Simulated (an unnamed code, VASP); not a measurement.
# Two plane-wave programs on PtS2

```xyz
6
Lattice="3.5412 0.0000 0.0000 -1.7706 3.0668 0.0000 0.0000 0.0000 22.4678" Properties=species:S:1:pos:R:3 pbc="T T T"
Pt    0.0000    0.0000    5.7419
Pt   -2.6559    2.5557   12.0158
S     0.0000    2.0445    6.9839
S     1.7706    1.0223    4.5000
S    -2.6559    4.6002   13.2578
S    -0.8853    3.5779   10.7739
```

Alike in both runs: task single point; functional PBE; dispersion D3(BJ); k mesh 9 × 9 × 1; occupations gaussian, width 0.05 eV; no spin polarisation.

|  | VASP | unnamed code |
| --- | --- | --- |
| version | VASP 6.6.1 | unnamed code |
| potentials or method | VASP PAW PBE potentials, release 64 (Pt, S), cutoff 400 eV | scalar-relativistic, plane waves, PAW |
| valence electrons in the cell | 44 | 60 |

The unnamed code gave:

- gap on the k mesh at the Fermi level (eV): 1.58
- least direct gap on the mesh (eV): 1.67
- rms of the force components (eV/Å): 0.027

Question: Which values does VASP return?

Answer: gap on the k mesh at the Fermi level (eV): 1.59; least direct gap on the mesh (eV): 1.67; rms of the force components (eV/Å): 0.024.

VASP's potentials hold 44 valence electrons a cell and the unnamed code's 60, so a difference there can come from the potentials and not from the codes.

Spin-orbit coupling is off throughout.

Cost of the runs:

- unnamed code: 12 s of wall time on 4 threads of an Arm Neoverse N1, started by `dft run input.yaml --threads 4 --pin off --max-ram 12288MiB --backend cpu --events-out ev --progress --plain --runs-dir out`.

Each time is that of a single run on a host shared with other jobs, which can slow it. A time includes anything else that the run computed. The unnamed code was a development build.
